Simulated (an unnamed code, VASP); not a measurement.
**Two plane-wave programs on GaSb**

File INCAR:

```
SYSTEM = GaSb
  PREC = Accurate
  ENCUT = 520
  EDIFF = 1E-6
  ISMEAR = 0
  SIGMA = 0.15
  LREAL = .False.
  LASPH = .True.
  NELM = 100
  ALGO = Normal
  ISIF = 2
  LWAVE = .False.
  LCHARG = .False.
  GGA = PS
  NBANDS = 16
```

KPOINTS

```
regular mesh
0
Gamma
  18 18 18
  0 0 0
```

The input POSCAR:

```
GaSb
1.0
    0.0000000000      2.9028333923      3.2083948021
    2.9028333923      0.0000000000      3.2083948021
    2.9028333923      2.9028333923      0.0000000000
Ga Sb
1 1
Direct
    0.0000000000      0.0000000000      0.0000000000
    0.7500000000      0.7500000000      0.7500000000
```

Input for the unnamed code:

```yaml
crystal:
  lattice:
    - [0.0, 2.9028333923, 3.2083948021]
    - [2.9028333923, 0.0, 3.2083948021]
    - [2.9028333923, 2.9028333923, 0.0]
  atoms:
    - { symbol: Ga, position: [0.0, 0.0, 0.0] }
    - { symbol: Sb, position: [0.75, 0.75, 0.75] }
basis:
  ecutwfc: 420
kpoints:
  mp_grid: { grid: [18, 18, 18] }
hamiltonian:
  xc: pbesol
scf:
  occupations: { method: gaussian, width: 0.15 }
output:
  forces: true
  stress: true
  eigenvalues: true
```

Change from the starting cell: strain -0.050 along x and y, +0.050 along z, atoms carried along.

Alike in both runs: task single point; functional PBEsol; k mesh 18 × 18 × 18; occupations gaussian, width 0.15 eV; no spin polarisation.

|  | VASP | unnamed code |
| --- | --- | --- |
| version | VASP 6.6.1 | unnamed code |
| potentials or method | VASP PAW PBE potentials, release 64 (Ga_d, Sb) | scalar-relativistic, plane waves, PAW |
| plane-wave cutoff (eV) | 520 | 420 |
| valence electrons in the cell | 18 | 28 |

VASP gave:

| Quantity | Value |
| --- | --- |
| gap on the k mesh at the Fermi level (eV) | 0.08 |
| least direct gap on the mesh (eV) | 0.09 |
| pressure (GPa) | 3.2 |
| traceless stress, the component that is largest in VASP (GPa) | -3.58 |

Problem. Which values does the unnamed code return?

Solution. gap on the k mesh at the Fermi level (eV): 0.07; least direct gap on the mesh (eV): 0.07; pressure (GPa): 3.1; traceless stress, the component that is largest in VASP (GPa): -3.58.

VASP's potentials were made for PBE, not for PBEsol. VASP's potentials hold 18 valence electrons a cell and the unnamed code's 28, so a difference there can come from the potentials and not from the codes.

Spin-orbit coupling is off throughout.

Time and hardware:

|  | unnamed code | VASP |
| --- | --- | --- |
| wall time | 10 s | not given |
| run on | 2 threads | 1 core |
| processor | Intel Xeon 6975P-C (Granite Rapids) | Intel Xeon 8259CL |
| launch command | `dft run input.yaml --threads 2 --pin off --max-ram 5120MiB --backend cpu --events-out ev --progress --plain --runs-dir out` | `mpirun -np 1 vasp_std > vasp.out` |

Each time is that of a single run on a shared host, so it is rough. A time includes anything else that the run computed. The unnamed code was a development build. These times show the scale of the cost.
